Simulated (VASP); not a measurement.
# Tl (P-1) in VASP: single point with PBEsol

Aim: the single point of Tl with PBEsol.

All numbers are computed with VASP 6.6.1; they aren't measurements. Logs are shortened: lines on timing, memory, paths and dates and some standing lists are left out, and cuts for length are marked.

## 1. The cell of the first run

The typed cell holds 2 atoms: a = 3.456 Å, b = 3.456 Å, c = 5.525 Å, α = 90.00°, β = 90.00°, γ = 120.00°.

## 2. Single point, PBEsol (one atom moved)

Contents of INCAR:

```
SYSTEM = Tl
  PREC = Accurate
  ENCUT = 520
  EDIFF = 1E-6
  ISMEAR = 0
  SIGMA = 0.1
  LREAL = .False.
  LASPH = .True.
  NELM = 60
  ALGO = Fast
  ISIF = 2
  LWAVE = .False.
  LCHARG = .False.
  GGA = PS
  NBANDS = 20
```

Contents of KPOINTS:

```
regular mesh
0
Gamma
  12 12 8
  0 0 0
```

Contents of POSCAR:

```
Tl
1.0
    3.4559983565      0.0000000000      0.0000000000
   -1.7279991783      2.9929823722      0.0000000000
    0.0000000000      0.0000000000      5.5250000000
Tl
2
Direct
    0.3347656527      0.6766667256      0.2234895928
    0.6666666667      0.3333333333      0.7500000000
```

Potentials or basis: VASP PAW PBE potentials, release 64 (Tl_d).

The run is started by

```console
> cat potpaw_PBE.64/Tl_d/POTCAR > POTCAR
> mpirun -np 1 vasp_std > vasp.out
```

OUTCAR:

```text
SYSTEM = Tl
   PREC = Accurate
   ENCUT = 520
   EDIFF = 1E-6
   ISMEAR = 0
   LREAL = .False.
   LASPH = .True.
   NELM = 60
   ISIF = 2
   GGA = PS

 ion  position               nearest neighbor table
   1  0.335  0.677  0.223-   2 3.27   2 3.29   2 3.31   2 3.51   2 3.53   2 3.54
   2  0.667  0.333  0.750-   1 3.27   1 3.29   1 3.31   1 3.51   1 3.53   1 3.54

  LATTYP: Found a hexagonal cell.
 ALAT       =     3.4559983565
 C/A-ratio  =     1.5986697417

  Lattice vectors:

 A1 = (   3.4559983565,   0.0000000000,   0.0000000000)
 A2 = (  -1.7279991783,   2.9929823722,   0.0000000000)
 A3 = (   0.0000000000,   0.0000000000,   5.5250000000)

Analysis of symmetry for initial positions (statically):
=====================================================================
 Subroutine PRICEL returns:
 Original cell was already a primitive cell.

 Routine SETGRP: Setting up the symmetry group for a
 hexagonal supercell.

 Subroutine GETGRP returns: Found  2 space group operations
 (whereof  1 operations were pure point group operations)
 out of a pool of 24 trial point group operations.

The static configuration has the point symmetry C_1 .
 The point group associated with its full space group is S_2 .

Analysis of symmetry for dynamics (positions and initial velocities):
=====================================================================
 Subroutine PRICEL returns:
 Original cell was already a primitive cell.

 Routine SETGRP: Setting up the symmetry group for a
 hexagonal supercell.

 Subroutine GETGRP returns: Found  2 space group operations
 (whereof  1 operations were pure point group operations)
 out of a pool of 24 trial point group operations.

The dynamic configuration has the point symmetry C_1 .
 The point group associated with its full space group is S_2 .

 Subroutine INISYM returns: Found  2 space group operations
 (whereof  1 operations are pure point group operations),
 and found     1 'primitive' translations

----------------------------------------------------------------------------------------

                                     Primitive cell

  volume of cell :      57.1492

  direct lattice vectors                    reciprocal lattice vectors
     3.455998356  0.000000000  0.000000000     0.289351989  0.167057449  0.000000000
    -1.727999178  2.992982372  0.000000000     0.000000000  0.334114898  0.000000000
     0.000000000  0.000000000  5.525000000     0.000000000  0.000000000  0.180995475

  length of vectors
     3.455998356  3.455998357  5.525000000     0.334114898  0.334114898  0.180995475

  position of ions in fractional coordinates (direct lattice)
     0.334765653  0.676666726  0.223489593
     0.666666667  0.333333333  0.750000000

  ion indices of the primitive-cell ions
   primitive index   ion index
                 1           1
                 2           2

----------------------------------------------------------------------------------------

 KPOINTS: regular mesh

Automatic generation of k-mesh.
 Grid dimensions read from file:
 generate k-points for:   12   12    8

 Generating k-lattice:

  Cartesian coordinates                     Fractional coordinates (reciprocal lattice)
     0.024112666  0.013921454  0.000000000     0.083333333  0.000000000  0.000000000
     0.000000000  0.027842908  0.000000000     0.000000000  0.083333333  0.000000000
     0.000000000  0.000000000  0.022624434     0.000000000  0.000000000  0.125000000

  Length of vectors
     0.027842908  0.027842908  0.022624434

  Shift w.r.t. Gamma in fractional coordinates (k-lattice)
     0.000000000  0.000000000  0.000000000

 Subroutine IBZKPT returns following result:
 ===========================================

 Found    580 irreducible k-points:

 Following reciprocal coordinates:
            Coordinates               Weight
  0.000000  0.000000  0.000000      1.000000
  0.083333  0.000000  0.000000      2.000000
  0.000000  0.083333  0.000000      2.000000
 -0.083333  0.083333  0.000000      2.000000
  0.166667  0.000000  0.000000      2.000000
  0.000000  0.166667  0.000000      2.000000
[... 16 lines left out ...]
  0.166667  0.083333  0.000000      2.000000
 -0.083333  0.250000  0.000000      2.000000
 [... further k-points ...]
   k-points           NKPTS =    580   k-points in BZ     NKDIM =    580   number of bands    NBANDS=     20
   number of dos      NEDOS =    301   number of ions     NIONS =      2
   total plane-waves  NPLWV =  32928
   dimension x,y,z NGX =    28 NGY =   28 NGZ =   42
   dimension x,y,z NGXF=    56 NGYF=   56 NGZF=   84
   ions per type =               2
   NGX,Y,Z   is equivalent  to a cutoff of  13.47, 13.47, 12.64 a.u.
   NGXF,Y,Z  is equivalent  to a cutoff of  26.94, 26.94, 25.28 a.u.
 SYSTEM =  Tl
   PREC   = accura    normal or accurate (medium, high low for compatibility)
   ISTART =      0    job   : 0-new  1-cont  2-samecut
   ICHARG =      2    charge: 1-file 2-atom 10-const
   ISPIN  =      1    spin polarized calculation?
   LNONCOLLINEAR =      F non collinear calculations
   LSORBIT =      F    spin-orbit coupling
   LASPH  =      T    aspherical Exc in radial PAW
   ENCUT  =  520.0 eV  38.22 Ry    6.18 a.u.   6.43  6.43 10.27*2*pi/ulx,y,z
   NELM   =     60;   NELMIN=  2; NELMDL= -5     # of ELM steps
   EDIFF  = 0.1E-05   stopping-criterion for ELM
   LREAL  =      F    real-space projection
   EDIFFG = 0.1E-04   stopping-criterion for IOM
   NSW    =      0    number of steps for IOM
   IBRION =     -1    ionic relax: 0-MD 1-quasi-New 2-CG
   NFREE  =      0    steps in history (QN), initial steepest desc. (CG)
   ISIF   =      2    stress and relaxation
   ISYM   =      2    0-nonsym 1-usesym 2-fastsym
   POTIM  = 0.5000    time-step for ionic-motion
   TEBEG  =    0.0;   TEEND  =   0.0 temperature during run
   PSTRESS=    0.0 pullay stress
   NELECT =      26.0000    total number of electrons
   NUPDOWN=      -1.0000    fix difference up-down
   EMIN   =  10.00;   EMAX   =-10.00  energy-range for DOS
   EFERMI =   0.00;   METHOD = LEGACY
   ISMEAR =     0;   SIGMA  =   0.10  broadening in eV -4-tet -1-fermi 0-gaus
   EFERMI_NEDOS =   21; number of points for ismear=-14 and -15
   IALGO  =     68    algorithm
   IMIX   =      4    mixing-type and parameters
     AMIX     =   0.40;   BMIX     =  1.00
     AMIX_MAG =   1.60;   BMIX_MAG =  1.00
  volume/ion in A,a.u.               =      28.57       192.83
  Fermi-wavevector in a.u.,A,eV,Ry     =   1.259107  2.379367 21.570001  1.585350
  Thomas-Fermi vector in A             =   2.392683
   LORBIT       =      0    0 simple, 1 ext, 2 COOP (PROOUT), +10 PAW based schemes
   GGA     = PS    functional components
   LHFCALC =     F    Hartree Fock is set to
   AEXX    =    0.0000 exact exchange contribution
   IVDW    =     0    specifies the selected vdW correction
   LEPSILON=     F    determine dielectric tensor
   LRPA    =     F    only Hartree local field effects (RPA)
 non-spin polarized calculation
 RMM-DIIS sequential band-by-band and
 Gauss-broadening in eV      SIGMA  =   0.10
  energy-cutoff  :      520.00
  volume of cell :       57.15
 maximum number of plane-waves:      1566
 NGX is ok and might be reduce to    28

 number of electron      26.0000002 magnetization

 Free energy of the ion-electron system (eV)
  ---------------------------------------------------
  ext. energy  EPLUGINS =         0.00000000
  ---------------------------------------------------
  free energy    TOTEN  =        -5.22867743 eV

  energy without entropy =       -5.22454602  energy(sigma->0) =       -5.22661173

 E-fermi :   6.4006     XC(G=0): -10.3652

 val. band max:        6.3987491022   @ k =  -0.2500   0.4167   0.0000
 cond. band min:       6.4109574363   @ k =   0.2500   0.1667   0.0000
 fundamental gap:      0.0122083341
 Fermi energy:         6.4005920304

 k-point     1 :       0.0000    0.0000    0.0000
  band No.  band energies     occupation
      1      -5.3827      2.00000
      2      -5.1275      2.00000
      3      -5.1217      2.00000
      4      -5.1189      2.00000
      5      -5.0963      2.00000
      6      -5.0924      2.00000
[... 12 lines left out ...]
     19      17.0708      0.00000
     20      17.4903      0.00000

 k-point     2 :       0.0833    0.0000    0.0000
  band No.  band energies     occupation
      1      -5.3598      2.00000
      2      -5.1644      2.00000
      3      -5.1011      2.00000
      4      -5.0907      2.00000
      5      -5.0866      2.00000
      6      -5.0696      2.00000
[... 12 lines left out ...]
     19      17.3093      0.00000
     20      17.8672      0.00000

 k-point     3 :       0.0000    0.0833    0.0000
  band No.  band energies     occupation
      1      -5.3588      2.00000
      2      -5.1666      2.00000
      3      -5.1064      2.00000
      4      -5.0894      2.00000
      5      -5.0798      2.00000
      6      -5.0692      2.00000
[... 12 lines left out ...]
     19      17.3039      0.00000
     20      17.8585      0.00000

 k-point     4 :      -0.0833    0.0833    0.0000
  band No.  band energies     occupation
      1      -5.3605      2.00000
      2      -5.1632      2.00000
      3      -5.0981      2.00000
      4      -5.0919      2.00000
      5      -5.0866      2.00000
      6      -5.0731      2.00000
[... 12 lines left out ...]
     19      17.3127      0.00000
     20      17.8698      0.00000

 k-point     5 :       0.1667    0.0000    0.0000
  band No.  band energies     occupation
      1      -5.3351      2.00000
      2      -5.1876      2.00000
      3      -5.1121      2.00000
      4      -5.0819      2.00000
      5      -5.0293      2.00000
      6      -5.0100      2.00000
[... 12 lines left out ...]
     19      16.7752      0.00000
     20      18.2599      0.00000

 k-point     6 :       0.0000    0.1667    0.0000
  band No.  band energies     occupation
      1      -5.3326      2.00000
      2      -5.1882      2.00000
      3      -5.1195      2.00000
      4      -5.0725      2.00000
      5      -5.0352      2.00000
      6      -5.0074      2.00000
[... 12 lines left out ...]
     19      16.7471      0.00000
     20      18.2724      0.00000

 k-point     7 :      -0.1667    0.1667    0.0000
  band No.  band energies     occupation
      1      -5.3370      2.00000
      2      -5.1872      2.00000
      3      -5.1069      2.00000
      4      -5.0866      2.00000
      5      -5.0277      2.00000
      6      -5.0094      2.00000
[... 12 lines left out ...]
     19      16.7813      0.00000
     20      18.2501      0.00000
[... 277 lines left out ...]
 k-point    20 :       0.0833    0.0833    0.0000
  band No.  band energies     occupation
      1      -5.3258      2.00000
      2      -5.1988      2.00000
      3      -5.1056      2.00000
      4      -5.0832      2.00000
      5      -5.0293      2.00000
      6      -5.0272      2.00000
[... 12 lines left out ...]
     19      16.9332      0.00000
     20      17.8827      0.00000

 k-point    21 :      -0.0833    0.1667    0.0000
  band No.  band energies     occupation
      1      -5.3271      2.00000
      2      -5.1980      2.00000
      3      -5.1050      2.00000
      4      -5.0840      2.00000
      5      -5.0315      2.00000
      6      -5.0263      2.00000
[... 12 lines left out ...]
     19      16.9346      0.00000
     20      17.8954      0.00000

 k-point    22 :      -0.1667    0.0833    0.0000
  band No.  band energies     occupation
      1      -5.3288      2.00000
      2      -5.1963      2.00000
      3      -5.1011      2.00000
      4      -5.0902      2.00000
      5      -5.0346      2.00000
      6      -5.0231      2.00000
[... 12 lines left out ...]
     19      16.9389      0.00000
     20      18.1757      0.00000

 k-point    23 :       0.1667    0.0833    0.0000
  band No.  band energies     occupation
      1      -5.3212      2.00000
      2      -5.2154      2.00000
      3      -5.1259      2.00000
      4      -5.1053      2.00000
      5      -5.0384      2.00000
      6      -4.9714      2.00000
[... 12 lines left out ...]
     19      16.4665      0.00000
     20      17.0882      0.00000

 k-point    24 :      -0.0833    0.2500    0.0000
  band No.  band energies     occupation
      1      -5.3203      2.00000
      2      -5.2143      2.00000
      3      -5.1347      2.00000
      4      -5.0973      2.00000
      5      -5.0383      2.00000
      6      -4.9716      2.00000
[... 12 lines left out ...]
     19      16.4456      0.00000
     20      17.1034      0.00000

 [... further k-points ...]

------------------------ aborting loop because EDIFF is reached ----------------------------------------

  FORCE on cell =-STRESS in cart. coord.  units (eV):
  Direction    XX          YY          ZZ          XY          YZ          ZX
  --------------------------------------------------------------------------------------
  -------------------------------------------------------------------------------------
  Total        0.0918015      0.1270192      0.0500186      0.0078023     -0.0118536      0.0045393
  in kB        2.5736547      3.5609829      1.4022727      0.2187388     -0.3323151      0.1272596
  external PRESSURE =       2.5123034 kB  Pullay stress =       0.0000000 kB

 VOLUME and BASIS-vectors are now :
 -----------------------------------------------------------------------------
  energy-cutoff  :      520.00
  volume of cell :       57.15
      direct lattice vectors                 reciprocal lattice vectors
     3.455998356  0.000000000  0.000000000     0.289351989  0.167057449  0.000000000
    -1.727999178  2.992982372  0.000000000     0.000000000  0.334114898  0.000000000
     0.000000000  0.000000000  5.525000000     0.000000000  0.000000000  0.180995475

 POSITION                                       TOTAL-FORCE (eV/Angst)
 -----------------------------------------------------------------------------------
     -0.01233      2.02525      1.23478         0.003712     -0.009807      0.424165
      1.72800      0.99766      4.14375        -0.003712      0.009807     -0.424165
 -----------------------------------------------------------------------------------
    total drift:                                0.000019      0.000009      0.000035

  FREE ENERGIE OF THE ION-ELECTRON SYSTEM (eV)
  ---------------------------------------------------
  free  energy   TOTEN  =        -5.2286774349 eV

  energy  without entropy=       -5.2245460234  energy(sigma->0) =       -5.22661173
```

Wall time 6.9 min (1 thread of Intel Xeon 8481C, shared host); peak memory 0.6 GiB.

What came out:

```yaml
Free_energy: -5.2287 eV
Pressure: 0.3 GPa
Largest_force: 0.424 eV/Å
Band_gap_on_the_k_mesh: zero (bands 13 and 14 overlap by 5.42 eV)
```

Forces on the atoms (eV/Å):
```
Tl   0.004 -0.010  0.424
Tl  -0.004  0.010 -0.424
```

Stress tensor (GPa, compression positive):
```
 0.26  0.02  0.01
 0.02  0.36 -0.03
 0.01 -0.03  0.14
```

Caveat: the cell differs from its parent crystal (one atom moved); the PAW data sets were made with another functional, which shifts forces and pressure a little; spin-orbit coupling is left out, which moves the levels of the heavy elements.
